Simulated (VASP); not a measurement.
# Ni (Fd-3m) in VASP: further runs

Ni is run at these levels: PBE; tasks: single point, relaxation of cell and atoms.

Program: VASP 6.6.1. These are calculated values, not measurements. Logs are shortened: lines on timing, memory, paths and dates and some standing lists are left out, and cuts for length are marked.

### 1 The cell of the first run

The structure is cubic, space group Fd-3m (No. 227). The conventional cell has a = 5.100 Å, b = 5.100 Å, c = 5.100 Å, α = 90.00°, β = 90.00°, γ = 90.00°. Ni (site symmetry -43m) has 4 Ni at 2.21 Å within 2.9 Å.

This isn't the form of Ni at room conditions, which is fcc.

### 2 Single point, PBE, collinear spin, ferromagnetic start

Input file INCAR:

```
PREC     = Accurate       # precision mode
ENCUT    = 520            # plane-wave cutoff, eV
EDIFF    = 1E-7           # SCF threshold, eV
ISMEAR   = -1             # smearing method
SIGMA    = 0.05           # smearing width, eV
LREAL    = F              # projectors in reciprocal space
LASPH    = T              # aspherical terms in the spheres
NELM     = 150            # most SCF steps
ALGO     = Normal         # electronic algorithm
ISIF     = 2              # what is computed and relaxed
LWAVE    = F              # write WAVECAR
LCHARG   = F              # write CHGCAR
ISPIN    = 2              # spin polarisation
MAGMOM   = 0.8 0.8        # initial moments
LORBIT   = 11             # projections on sites
LMAXMIX  = 4              # l up to which the mixer works
GGA      = PE             # functional
NBANDS   = 21             # bands
```

Input file KPOINTS:

```
regular mesh
0
Gamma
  11 11 11
```

Input file POSCAR:

```
Ni
1.0
    0.0000000000      2.5501173014      2.5501173014
    2.5501173014      0.0000000000      2.5501173014
    2.5501173014      2.5501173014      0.0000000000
Ni
2
Direct
    0.1250000000      0.1250000000      0.1250000000
    0.8750000000      0.8750000000      0.8750000000
```

Potentials or basis: VASP PAW PBE potentials, release 64 (Ni).

Launch:

```console
$ cat potpaw_PBE.64/Ni/POTCAR > POTCAR
$ mpirun -np 1 vasp_std > vasp.out
```

OUTCAR:

```text
PREC = Accurate
   ENCUT = 520
   EDIFF = 1E-7
   ISMEAR = -1
   LREAL = F
   LASPH = T
   NELM = 150
   ISIF = 2
   ISPIN = 2
   LORBIT = 11
   GGA = PE

 ion  position               nearest neighbor table
   1  0.125  0.125  0.125-   2 2.21   2 2.21   2 2.21   2 2.21
   2  0.875  0.875  0.875-   1 2.21   1 2.21   1 2.21   1 2.21

  LATTYP: Found a face centered cubic cell.
 ALAT       =     5.1002346028

  Lattice vectors:

 A1 = (   0.0000000000,   2.5501173014,   2.5501173014)
 A2 = (   2.5501173014,   0.0000000000,   2.5501173014)
 A3 = (   2.5501173014,   2.5501173014,   0.0000000000)

Analysis of symmetry for initial positions (statically):
=====================================================================
 Subroutine PRICEL returns:
 Original cell was already a primitive cell.

 Routine SETGRP: Setting up the symmetry group for a
 face centered cubic supercell.

 Subroutine GETGRP returns: Found 48 space group operations
 (whereof 12 operations were pure point group operations)
 out of a pool of 48 trial point group operations.

The static configuration has the point symmetry D_3d.
 The point group associated with its full space group is O_h .

Analysis of symmetry for dynamics (positions and initial velocities):
=====================================================================
 Subroutine PRICEL returns:
 Original cell was already a primitive cell.

 Routine SETGRP: Setting up the symmetry group for a
 face centered cubic supercell.

 Subroutine GETGRP returns: Found 48 space group operations
 (whereof 12 operations were pure point group operations)
 out of a pool of 48 trial point group operations.

The dynamic configuration has the point symmetry D_3d.
 The point group associated with its full space group is O_h .

Analysis of structural, dynamic, and magnetic symmetry:
=====================================================================
 Subroutine PRICEL returns:
 Original cell was already a primitive cell.

 Routine SETGRP: Setting up the symmetry group for a
 face centered cubic supercell.

 Subroutine GETGRP returns: Found 48 space group operations
 (whereof 12 operations were pure point group operations)
 out of a pool of 48 trial point group operations.

The overall configuration has the point symmetry D_3d.
 The point group associated with its full space group is O_h .

 Subroutine INISYM returns: Found 48 space group operations
 (whereof 12 operations are pure point group operations),
 and found     1 'primitive' translations

----------------------------------------------------------------------------------------

                                     Primitive cell

  volume of cell :      33.1673

  direct lattice vectors                    reciprocal lattice vectors
     0.000000000  2.550117301  2.550117301    -0.196069412  0.196069412  0.196069412
     2.550117301  0.000000000  2.550117301     0.196069412 -0.196069412  0.196069412
     2.550117301  2.550117301  0.000000000     0.196069412  0.196069412 -0.196069412

  length of vectors
     3.606410473  3.606410473  3.606410473     0.339602184  0.339602184  0.339602184

  position of ions in fractional coordinates (direct lattice)
     0.125000000  0.125000000  0.125000000
     0.875000000  0.875000000  0.875000000

  ion indices of the primitive-cell ions
   primitive index   ion index
                 1           1
                 2           2

----------------------------------------------------------------------------------------

 KPOINTS: regular mesh

Automatic generation of k-mesh.
 Grid dimensions read from file:
 generate k-points for:   11   11   11

 Generating k-lattice:

  Cartesian coordinates                     Fractional coordinates (reciprocal lattice)
    -0.017824492  0.017824492  0.017824492     0.090909091  0.000000000  0.000000000
     0.017824492 -0.017824492  0.017824492     0.000000000  0.090909091  0.000000000
     0.017824492  0.017824492 -0.017824492     0.000000000  0.000000000  0.090909091

  Length of vectors
     0.030872926  0.030872926  0.030872926

  Shift w.r.t. Gamma in fractional coordinates (k-lattice)
     0.000000000  0.000000000  0.000000000

 Subroutine IBZKPT returns following result:
 ===========================================

 Found     56 irreducible k-points:

 Following reciprocal coordinates:
            Coordinates               Weight
  0.000000  0.000000  0.000000      1.000000
  0.090909  0.000000  0.000000      8.000000
  0.181818  0.000000  0.000000      8.000000
  0.272727  0.000000  0.000000      8.000000
  0.363636  0.000000  0.000000      8.000000
  0.454545  0.000000  0.000000      8.000000
[... 16 lines left out ...]
 -0.272727  0.181818  0.000000     24.000000
 -0.181818  0.181818  0.000000     12.000000
 [... further k-points ...]
   k-points           NKPTS =     56   k-points in BZ     NKDIM =     56   number of bands    NBANDS=     21
   number of dos      NEDOS =    301   number of ions     NIONS =      2
   total plane-waves  NPLWV =  21952
   dimension x,y,z NGX =    28 NGY =   28 NGZ =   28
   dimension x,y,z NGXF=    56 NGYF=   56 NGZF=   56
   ions per type =               2
   NGX,Y,Z   is equivalent  to a cutoff of  12.91, 12.91, 12.91 a.u.
   NGXF,Y,Z  is equivalent  to a cutoff of  25.81, 25.81, 25.81 a.u.
 SYSTEM =  unknown system
   PREC   = accura    normal or accurate (medium, high low for compatibility)
   ISTART =      0    job   : 0-new  1-cont  2-samecut
   ICHARG =      2    charge: 1-file 2-atom 10-const
   ISPIN  =      2    spin polarized calculation?
   LNONCOLLINEAR =      F non collinear calculations
   LSORBIT =      F    spin-orbit coupling
   LASPH  =      T    aspherical Exc in radial PAW
   ENCUT  =  520.0 eV  38.22 Ry    6.18 a.u.   6.71  6.71  6.71*2*pi/ulx,y,z
   NELM   =    150;   NELMIN=  2; NELMDL= -5     # of ELM steps
   EDIFF  = 0.1E-06   stopping-criterion for ELM
   LREAL  =      F    real-space projection
   EDIFFG = 0.1E-05   stopping-criterion for IOM
   NSW    =      0    number of steps for IOM
   IBRION =     -1    ionic relax: 0-MD 1-quasi-New 2-CG
   NFREE  =      0    steps in history (QN), initial steepest desc. (CG)
   ISIF   =      2    stress and relaxation
   ISYM   =      2    0-nonsym 1-usesym 2-fastsym
   POTIM  = 0.5000    time-step for ionic-motion
   TEBEG  =    0.0;   TEEND  =   0.0 temperature during run
   PSTRESS=    0.0 pullay stress
   NELECT =      20.0000    total number of electrons
   NUPDOWN=      -1.0000    fix difference up-down
   EMIN   =  10.00;   EMAX   =-10.00  energy-range for DOS
   EFERMI =   0.00;   METHOD = LEGACY
   ISMEAR =    -1;   SIGMA  =   0.05  broadening in eV -4-tet -1-fermi 0-gaus
   EFERMI_NEDOS =   21; number of points for ismear=-14 and -15
   IALGO  =     38    algorithm
   IMIX   =      4    mixing-type and parameters
     AMIX     =   0.40;   BMIX     =  1.00
     AMIX_MAG =   1.60;   BMIX_MAG =  1.00
  volume/ion in A,a.u.               =      16.58       111.91
  Fermi-wavevector in a.u.,A,eV,Ry     =   1.383082  2.613646 26.026809  1.912916
  Thomas-Fermi vector in A             =   2.507713
   LORBIT       =     11    0 simple, 1 ext, 2 COOP (PROOUT), +10 PAW based schemes
   GGA     = PE    functional components
   LHFCALC =     F    Hartree Fock is set to
   AEXX    =    0.0000 exact exchange contribution
   IVDW    =     0    specifies the selected vdW correction
   LEPSILON=     F    determine dielectric tensor
   LRPA    =     F    only Hartree local field effects (RPA)
 spin polarized calculation
  energy-cutoff  :      520.00
  volume of cell :       33.17
 maximum number of plane-waves:       911
   NGX = 13   NGY = 13   NGZ = 13

 number of electron      19.9999988 magnetization       1.6013724

 Free energy of the ion-electron system (eV)
  ---------------------------------------------------
  ext. energy  EPLUGINS =         0.00000000
  ---------------------------------------------------
  free energy    TOTEN  =        -8.56489711 eV

  energy without entropy =       -8.53469259  energy(sigma->0) =       -8.54979485

 E-fermi :   4.6788     XC(G=0): -10.6569

 val. band max:        4.6784409024   @ k =   0.4545   0.0000   0.0000
 cond. band min:       4.6789673625   @ k =  -0.4545   0.2727   0.0000
 fundamental gap:      0.0005264601
 Fermi energy:         4.6788491706

 spin component 1

 k-point     1 :       0.0000    0.0000    0.0000
  band No.  band energies     occupation
      1      -1.8682      1.00000
      2       1.5187      1.00000
      3       1.5187      1.00000
      4       1.5457      1.00000
      5       1.5457      1.00000
      6       1.5457      1.00000
[... 13 lines left out ...]
     20      21.6440      0.00000
     21      21.6440      0.00000
[... 529 lines left out ...]
 k-point    24 :      -0.1818    0.1818    0.0000
  band No.  band energies     occupation
      1      -0.3978      1.00000
      2       1.2303      1.00000
      3       1.5152      1.00000
      4       1.5278      1.00000
      5       1.7625      1.00000
      6       2.0639      1.00000
[... 13 lines left out ...]
     20      23.3369      0.00000
     21      26.0873      0.00000

 [... further k-points ...]

 spin component 2

 k-point     1 :       0.0000    0.0000    0.0000
  band No.  band energies     occupation
      1      -1.8561      1.00000
      2       2.2509      1.00000
      3       2.2509      1.00000
      4       2.3027      1.00000
      5       2.3027      1.00000
      6       2.3027      1.00000
[... 13 lines left out ...]
     20      21.6349      0.00000
     21      21.6349      0.00000
[... 529 lines left out ...]
 k-point    24 :      -0.1818    0.1818    0.0000
  band No.  band energies     occupation
      1      -0.3600      1.00000
      2       1.9660      1.00000
      3       2.2305      1.00000
      4       2.3059      1.00000
      5       2.5240      1.00000
      6       2.8301      1.00000
[... 13 lines left out ...]
     20      23.3977      0.00000
     21      26.1582      0.00000

 [... further k-points ...]

------------------------ aborting loop because EDIFF is reached ----------------------------------------

  FORCE on cell =-STRESS in cart. coord.  units (eV):
  Direction    XX          YY          ZZ          XY          YZ          ZX
  --------------------------------------------------------------------------------------
  -------------------------------------------------------------------------------------
  Total       -0.0001348     -0.0001348     -0.0001348      0.0000000      0.0000000     -0.0000000
  in kB       -0.0065121     -0.0065121     -0.0065121      0.0000000      0.0000000     -0.0000000
  external PRESSURE =      -0.0065121 kB  Pullay stress =       0.0000000 kB

 VOLUME and BASIS-vectors are now :
 -----------------------------------------------------------------------------
  energy-cutoff  :      520.00
  volume of cell :       33.17
      direct lattice vectors                 reciprocal lattice vectors
     0.000000000  2.550117301  2.550117301    -0.196069412  0.196069412  0.196069412
     2.550117301  0.000000000  2.550117301     0.196069412 -0.196069412  0.196069412
     2.550117301  2.550117301  0.000000000     0.196069412  0.196069412 -0.196069412

 POSITION                                       TOTAL-FORCE (eV/Angst)
 -----------------------------------------------------------------------------------
      0.63753      0.63753      0.63753        -0.000000      0.000000      0.000000
      4.46271      4.46271      4.46271         0.000000     -0.000000     -0.000000
 -----------------------------------------------------------------------------------
    total drift:                                0.000000      0.000000     -0.000000

  FREE ENERGIE OF THE ION-ELECTRON SYSTEM (eV)
  ---------------------------------------------------
  free  energy   TOTEN  =        -8.5648971104 eV

  energy  without entropy=       -8.5346925948  energy(sigma->0) =       -8.54979485

 total charge

# of ion       s       p       d       tot
------------------------------------------
    1        0.540   0.342   8.331   9.213
    2        0.540   0.342   8.331   9.213
--------------------------------------------------
tot          1.081   0.684  16.662  18.427

 magnetization (x)

# of ion       s       p       d       tot
------------------------------------------
    1       -0.013  -0.015   0.831   0.804
    2       -0.013  -0.015   0.831   0.804
--------------------------------------------------
tot         -0.025  -0.030   1.662   1.607
```

Wall time 42 s (1 thread of Intel Xeon 6975P-C (Granite Rapids), shared host); peak memory 0.2 GiB.

Results:

```
Free energy                                           : -8.5649 eV
Pressure                                              : 0.0 GPa
Net moment                                            : 1.60 μB per cell
Site moments                                          : Ni +0.80 μB
Valence electrons inside the program's atomic spheres : Ni 9.21
```

Levels at points of the mesh, in eV from the Fermi level:
Spin up:
```
           k point  band 8  band 9  band 10  band 11  band 12  band 13  band 14  band 15
(0.00, 0.00, 0.00)   -1.72   -1.72    -0.79    -0.79    11.60    11.60    11.60    12.17
```
Spin down:
| k point | band 7 | band 8 | band 9 | band 10 | band 11 | band 12 |
| --- | --- | --- | --- | --- | --- | --- |
| (0.00, 0.00, 0.00) | -0.88 | -0.88 | -0.88 | 0.12 | 0.12 | 11.76 |

[end of part 1 of 2]
